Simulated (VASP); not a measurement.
Here is a VASP 6.6.1 calculation.

INCAR

```
PREC     = Accurate       # precision mode
ENCUT    = 600            # plane-wave cutoff, eV
EDIFF    = 1E-6           # SCF threshold, eV
ISMEAR   = 0              # smearing method
SIGMA    = 0.05           # smearing width, eV
LREAL    = False          # projectors in reciprocal space
LASPH    = True           # aspherical terms in the spheres
NELM     = 200            # most SCF steps
ALGO     = Normal         # electronic algorithm
ISIF     = 2              # what is computed and relaxed
LWAVE    = False          # write WAVECAR
LCHARG   = False          # write CHGCAR
ISPIN    = 2              # spin polarisation
MAGMOM   = 0.7            # initial moments
LORBIT   = 11             # projections on sites
LMAXMIX  = 4              # l up to which the mixer works
GGA      = PE             # functional
NBANDS   = 15             # bands
GGA_COMPAT= False
```

File KPOINTS:

```
Automatic mesh
0
Gamma
  16 16 16
```

File POSCAR:

```
Ni
1.0
    0.0000000000      1.7600025826      1.7600025826
    1.7600025826      0.0000000000      1.7600025826
    1.7600025826      1.7600025826      0.0000000000
Ni
1
Direct
    0.0000000000      0.0000000000      0.0000000000
```

Potentials or basis: VASP PAW PBE potentials, release 64 (Ni).

Command:

```sh
$ cat potpaw_PBE.64/Ni/POTCAR > POTCAR
$ mpirun -np 1 vasp_std > vasp.out
```

**Question.** What does it give for the pressure?

**Answer.** -0.7 GPa.

**Question.** What does it give for the net moment?

**Answer.** 0.60 μB per cell.

**Question.** Predict the site moments.

**Answer.** Ni +0.61 μB.

The PBE single point behind this needed 46 s on one MPI rank of Intel Xeon 8481C. The host was shared with other jobs.
